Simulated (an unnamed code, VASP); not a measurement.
# Two plane-wave programs on GaAs

```xyz
2
Lattice="0.0000 2.7488 2.7488 2.7488 0.0000 2.7488 2.7488 2.7488 0.0000" Properties=species:S:1:pos:R:3 pbc="T T T"
Ga    0.0000    0.0000    0.0000
As    2.7488    2.7488    2.7488
```

Alike in both runs: task single point; functional PBE; k mesh 9 × 9 × 9; occupations fermi-dirac, width 0.05 eV; no spin polarisation.

|  | VASP | unnamed code |
| --- | --- | --- |
| version | VASP 6.6.1 | unnamed code |
| potentials or method | VASP PAW PBE potentials, release 64 (Ga_d, As) | unnamed-code PAW soft_1 |
| plane-wave cutoff (eV) | 500 | 420 |
| valence electrons in the cell | 18 | 28 |

The unnamed code gave:

| Item | Value |
| --- | --- |
| gap on the k mesh at the Fermi level (eV) | none |
| pressure (GPa) | -3.6 |

What did VASP give for the same quantities?

gap on the k mesh at the Fermi level (eV): none; pressure (GPa): -3.5.

A gap of «none» marks a metal or a gap that the smearing closes. VASP's potentials hold 18 valence electrons a cell and the unnamed code's 28, so a difference there can come from the potentials and not from the codes.

Time and hardware:

- unnamed code: 1.3 s of wall time on 1 thread of an Intel Xeon at 2.3 GHz, started by `dft run input.yaml --threads 1 --pin off --max-ram 3584MiB --backend cpu --events-out ev --progress --plain --runs-dir out`.

Each run was timed once on a host shared with other jobs, which can slow it. A time includes anything else that the run computed. The unnamed code was a development build. These times show the scale of the cost.
